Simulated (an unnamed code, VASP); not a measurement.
**Two plane-wave programs on Ti**

POSCAR

```
Ti
1.0
   -1.6145276289      1.6145276289      1.6952540104
    1.6145276289     -1.6145276289      1.6952540104
    1.6145276289      1.6145276289     -1.6952540104
Ti
1
Direct
    0.0000000000      0.0000000000      0.0000000000
```

Contents of INCAR.step1:

```
SYSTEM = Ti
  ALGO = Normal
  EDIFF = 1E-4
  ENCUT = 520
  GGA = PE
  ISMEAR = 0
  LASPH = .TRUE.
  LCHARG = .FALSE.
  LREAL = .FALSE.
  LWAVE = .TRUE.
  NBANDS = 12
  NELM = 60
  PREC = Accurate
  SIGMA = 0.15
```

The input INCAR.step2:

```
SYSTEM = Ti
  ALGO = Normal
  EDIFF = 1E-6
  ENCUT = 520
  ISIF = 2
  ISMEAR = 0
  ISTART = 1
  LASPH = .TRUE.
  LCHARG = .FALSE.
  LMIXTAU = .TRUE.
  LREAL = .FALSE.
  LWAVE = .FALSE.
  METAGGA = R2SCAN
  NBANDS = 12
  NELM = 60
  PREC = Accurate
  SIGMA = 0.15
```

The input KPOINTS:

```
k-points
0
G
  22 22 22
  0 0 0
```

Input for the unnamed code:

```yaml
crystal:
  lattice:
    - [-1.6145276289, 1.6145276289, 1.6952540104]
    - [1.6145276289, -1.6145276289, 1.6952540104]
    - [1.6145276289, 1.6145276289, -1.6952540104]
  atoms:
    - { symbol: Ti, position: [0.0, 0.0, 0.0] }
basis:
  ecutwfc: 500
kpoints:
  mp_grid: { grid: [22, 22, 22] }
hamiltonian:
  xc: r2scan
scf:
  occupations: { method: gaussian, width: 0.15 }
output:
  forces: true
  stress: true
  eigenvalues: true
```

Alike in both runs: task single point; functional r2SCAN; k mesh 22 × 22 × 22; occupations gaussian, width 0.15 eV; no spin polarisation.

|  | VASP | unnamed code |
| --- | --- | --- |
| version | VASP 6.6.1 | unnamed code |
| potentials or method | VASP PAW PBE potentials, release 64 (Ti_sv) | scalar-relativistic, plane waves, PAW |
| plane-wave cutoff (eV) | 520 | 500 |
| valence electrons in the cell | 12 | 12 |

```tsv
	VASP	unnamed code	unnamed code less VASP
gap on the k mesh at the Fermi level (eV)	none	none	-
pressure (GPa)	-2.5	-2.7	-0.27
traceless stress, the component that is largest in VASP (GPa)	1.17	1.15	-0.016
```

VASP's potentials were made for PBE, not for r2SCAN. A gap of «none» marks a metal or a gap that the smearing closes. With one functional, cell and mesh, what is left measures potentials, basis and numerics.

How long it took:

|  | unnamed code | VASP |
| --- | --- | --- |
| wall time | 36 s | not given |
| run on | 1 thread | 1 core |
| processor | Intel Xeon at 2.5 GHz (Skylake/Cascade Lake) | Intel Xeon Platinum 8259CL (Skylake/Cascade Lake) |
| launch command | `dft run input.yaml --threads 1 --pin off --max-ram 2560MiB --backend cpu --events-out ev --progress --plain --runs-dir out` | `mpirun -np 1 vasp_std > vasp.out` |

Each time is that of a single run on a shared host, so it is rough. A run may also have computed things that aren't shown. The unnamed code was a development build. These times show the scale of the cost.
